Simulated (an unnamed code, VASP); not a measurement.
# CdO: VASP beside the unnamed code

INCAR

```
  ALGO = Normal
  EDIFF = 1E-6
  ENCUT = 600
  GGA = PS
  GGA_COMPAT = F
  ISIF = 2
  ISMEAR = -1
  LASPH = T
  LCHARG = T
  LELF = T
  LREAL = F
  LVHAR = T
  LWAVE = F
  NBANDS = 16
  NELM = 120
  PREC = Accurate
  SIGMA = 0.05
```

The input KPOINTS:

```
k-points
0
Gamma
  5 5 5
```

The input POSCAR:

```
CdO
1.0
    0.0000000000      2.3495000000      2.3495000000
    2.3495000000      0.0000000000      2.3495000000
    2.3495000000      2.3495000000      0.0000000000
Cd O
1 1
Direct
    0.0000000000      0.0000000000      0.0000000000
    0.5300000000      0.5000000000      0.5000000000
```

Input for the unnamed code:

```yaml
crystal:
  lattice:
    - [0.0, 2.3495, 2.3495]
    - [2.3495, 0.0, 2.3495]
    - [2.3495, 2.3495, 0.0]
  atoms:
    - { symbol: Cd, position: [0.0, 0.0, 0.0] }
    - { symbol: O, position: [0.53, 0.5, 0.5] }
kpoints:
  mp_grid:
    grid: [5, 5, 5]
hamiltonian:
  xc: pbesol
scf:
  occupations:
    method: fermi_dirac
    width: 0.05
output:
  forces: true
```

Alike in both runs: task single point; functional PBEsol; k mesh 5 × 5 × 5; occupations fermi-dirac, width 0.05 eV; no spin polarisation.

|  | VASP | unnamed code |
| --- | --- | --- |
| version | VASP 6.6.1 | unnamed code |
| potentials or method | VASP PAW PBE potentials, release 64 (Cd, O) | plane waves, PAW |
| plane-wave cutoff (eV) | 600 | 420 |
| valence electrons in the cell | 18 | 26 |

The unnamed code gave:

```
gap on the k mesh at the Fermi level (eV) : none
rms of the force components (eV/Å)        : 0.188
```

**Question.** Which values does VASP return?

**Answer.** gap on the k mesh at the Fermi level (eV): none; rms of the force components (eV/Å): 0.211.

VASP's potentials were made for PBE, not for PBEsol. Atom by atom the forces differ by 0.023 eV/Å (rms over components). A gap of «none» marks a metal or a gap that the smearing closes. With one functional, cell and mesh, what is left measures potentials, basis and numerics. VASP's potentials hold 18 valence electrons a cell and the unnamed code's 26, so a difference there can come from the potentials and not from the codes.

The k mesh is coarse, so the values compare programs but aren't converged.
